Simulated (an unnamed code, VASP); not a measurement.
# One calculation of ScAl3N4, two programs

```
Sc Al N
1.0
     4.84122   -2.79386   -0.00674
    -3.23012   -0.01681   -4.91550
     3.26131    5.64633   -0.00134
Sc Al N
2 6 8
Direct
  0.36153 0.05677 0.01344
  0.94570 0.55573 0.13917
  0.85855 0.05206 0.26377
  0.36006 0.05324 0.51400
  0.86060 0.05355 0.76253
  0.44226 0.55218 0.38943
  0.94332 0.55301 0.63823
  0.44357 0.55461 0.88735
  0.61151 0.56218 0.14091
  0.11702 0.56484 0.39350
  0.61646 0.56459 0.64070
  0.11637 0.56497 0.88924
  0.70165 0.06344 0.01585
  0.19661 0.06243 0.26764
  0.69818 0.06418 0.51600
  0.19860 0.06621 0.76424
```

Change from the starting cell: polar distortion scaled by 0.10.

Alike in both runs: task single point; functional PBEsol; k mesh 6 × 6 × 4; no spin polarisation.

|  | VASP | unnamed code |
| --- | --- | --- |
| version | VASP 6.6.1 | unnamed code |
| potentials or method | VASP PAW PBE potentials, release 64 (Sc_sv, Al, N) | scalar-relativistic, plane waves, PAW |
| plane-wave cutoff (eV) | 520 | 420 |
| occupations | gaussian, width 0.01 eV | fixed |
| valence electrons in the cell | 80 | 80 |

VASP gave:

| Quantity | Value |
| --- | --- |
| gap on the k mesh at the Fermi level (eV) | 2.32 |
| least direct gap on the mesh (eV) | 2.32 |
| pressure (GPa) | 5.7 |
| rms of the force components (eV/Å) | 1.270 |

Q: Estimate the unnamed code's values.

A: gap on the k mesh at the Fermi level (eV): 2.32; least direct gap on the mesh (eV): 2.32; pressure (GPa): 5.3; rms of the force components (eV/Å): 1.233.

VASP's potentials were made for PBE, not for PBEsol, and the unnamed code warns of the same on its side.

Run times:

|  | VASP | unnamed code |
| --- | --- | --- |
| wall time | not given | 19 s |
| run on | 1 core | 8 threads |
| processor | Intel Xeon 6975P-C (Granite Rapids) | Intel Xeon Platinum 8488C (Sapphire Rapids) |
| launch command | `mpirun -np 1 vasp_std > vasp.out` | `dft run input.yaml --threads 8 --pin off --max-ram 24576MiB --backend cpu --events-out ev --progress --plain --runs-dir out` |

Each run was timed once on a host shared with other jobs, which can slow it. A run may also have computed things that aren't shown. The unnamed code was a development build. These times show the scale of the cost.
